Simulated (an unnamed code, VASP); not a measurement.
# One calculation of MnSb, two programs

File POSCAR:

```
MnSb
1.0
    0.0000000000      2.7950160000      2.7950160000
    2.7950160000      0.0000000000      2.7950160000
    2.7950160000      2.7950160000      0.0000000000
Sb Mn
1 1
Direct
    0.5000000000      0.5000000000      0.5000000000
    0.0000000000      0.0000000000      0.0000000000
```

INCAR.step1

```
PREC = Accurate ; ENCUT = 600
ISMEAR = -1 ; SIGMA = 0.05
LREAL = False ; LASPH = True
NELM = 150 ; ISPIN = 2
MAGMOM = 0 4 ; LMAXMIX = 4
LDAU = True ; LDAUTYPE = 2
LDAUL = -1 2 ; LDAUU = 0 4
LDAUJ = 0 0 ; GGA = PE
ALGO = Normal ; EDIFF = 1E-4
LWAVE = True ; LCHARG = False
```

The input INCAR.step2:

```
PREC = Accurate ; ENCUT = 600
EDIFF = 1E-6 ; ISMEAR = -1
SIGMA = 0.05 ; LREAL = False
LASPH = True ; NELM = 150
ALGO = Normal ; ISIF = 3
LWAVE = False ; LCHARG = False
ISPIN = 2 ; MAGMOM = 0 4
LORBIT = 11 ; LMAXMIX = 4
LDAU = True ; LDAUTYPE = 2
LDAUL = -1 2 ; LDAUU = 0 4
LDAUJ = 0 0 ; LDAUPRINT = 1
METAGGA = R2SCAN ; LMIXTAU = True
IBRION = 2 ; NSW = 60
EDIFFG = -0.01 ; ISTART = 1
```

File KPOINTS:

```
regular mesh
0
Gamma
  8 8 8
```

Contents of input.yaml:

```yaml
crystal:
  lattice:
    - [0.0, 2.795016, 2.795016]
    - [2.795016, 0.0, 2.795016]
    - [2.795016, 2.795016, 0.0]
  atoms:
    - { symbol: Sb, position: [0.5, 0.5, 0.5] }
    - { symbol: Mn, position: [0.0, 0.0, 0.0], spin: 4.0 }
hamiltonian:
  xc: r2scan
  pseudopotentials: { kind: paw }
  hubbard: { sites: [{ species: Mn, l: d, u_eff: 4.0 }] }
magnetization:
  spin_polarized: true
kpoints:
  mp_grid: { grid: [8, 8, 8] }
scf:
  occupations: { method: fermi_dirac, width: 0.05 }
output:
  forces: true
  stress: true
  eigenvalues: true
relax:
  f_tol: 0.01
  max_steps: 40
  cell: { stress_tol: 0.05 }
```

Alike in both runs: task relaxation of cell and atoms; functional r2SCAN; k mesh 8 × 8 × 8; occupations fermi-dirac, width 0.05 eV; collinear spin; Hubbard terms Mn d U = 4.0 eV.

```csv
,VASP,unnamed code
version,VASP 6.6.1,unnamed code
potentials or method,"VASP PAW PBE potentials, release 64 (Sb, Mn_pv)",unnamed-code PAW
plane-wave cutoff (eV),600,500
valence electrons in the cell,18,30
```

```tsv
	VASP	unnamed code	unnamed code less VASP
gap on the k mesh at the Fermi level, each at its own relaxed structure (eV)	none	none	-
net moment per atom (μB)	2.07	2.07	0.000
size of the moment on the site where the two differ most (μB)	4.50	4.55	+0.047
relaxed volume (Å³/atom)	24.42	24.48	+0.068
relaxed length of the cell vector where the two differ most in proportion (Å)	4.103	4.107	+0.0038
```

VASP's potentials were made for PBE, not for r2SCAN. Site moments also hang on the region over which each program counts them. The programs project onto different local orbitals, so the same U acts differently, and such runs can settle in different states. A gap of «none» marks a metal or a gap that the smearing closes. VASP's potentials hold 18 valence electrons a cell and the unnamed code's 30, so a difference there can come from the potentials and not from the codes.

Spin-orbit coupling is off throughout. Noted on the unnamed code's run: the magnetic or orbital state may not be the lowest; the plane-wave basis is chosen anew once the cell has moved, so the energies of steps on either side of that aren't comparable.

Cost of the runs:

- unnamed code: 31 s of wall time on 2 threads of an Arm Neoverse V2, started by `dft run input.yaml --threads 2 --pin off --max-ram 5632MiB --backend cpu --events-out ev --progress --plain --runs-dir out`.

Each run was timed once on a host shared with other jobs, which can slow it. The unnamed code's time covers its whole relaxation, of 6 steps. The unnamed code was a development build. These times show the scale of the cost.
